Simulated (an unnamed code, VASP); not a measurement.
# Two plane-wave programs on PtS2

```
CELL_PARAMETERS angstrom
3.54144 0.00000 0.00000
-1.77072 3.06697 0.00000
0.00000 0.00000 30.82549
ATOMIC_POSITIONS crystal
S 0.66667 0.33333 0.45972
S 0.33333 0.66667 0.54028
Pt 0.00000 0.00000 0.50000
```

Alike in both runs: task single point; functional PBE; dispersion D3(BJ); k mesh 9 × 9 × 1; occupations gaussian, width 0.02 eV; non-collinear spin, spin-orbit coupling.

|  | VASP | unnamed code |
| --- | --- | --- |
| version | VASP 6.6.1 | unnamed code |
| potentials or method | VASP PAW PBE potentials, release 64 (S, Pt) | plane waves, PAW |
| plane-wave cutoff (eV) | 520 | 420 |
| valence electrons in the cell | 22 | 30 |

```csv
,VASP,unnamed code,unnamed code less VASP
rms of the force components (eV/Å),0.001,0.011,+0.0107
```

VASP's potentials hold 22 valence electrons a cell and the unnamed code's 30, so a difference there can come from the potentials and not from the codes.

How long it took:

- unnamed code: 29 s of wall time on 2 threads of an Intel Xeon 6975P-C (Granite Rapids), started by `dft run input.yaml --threads 2 --pin off --max-ram 4096MiB --backend cpu --events-out ev --progress --plain --runs-dir out`.

Each run was timed once on a host shared with other jobs, which can slow it. A run may also have computed things that aren't shown. The unnamed code was a development build. These times show the scale of the cost.
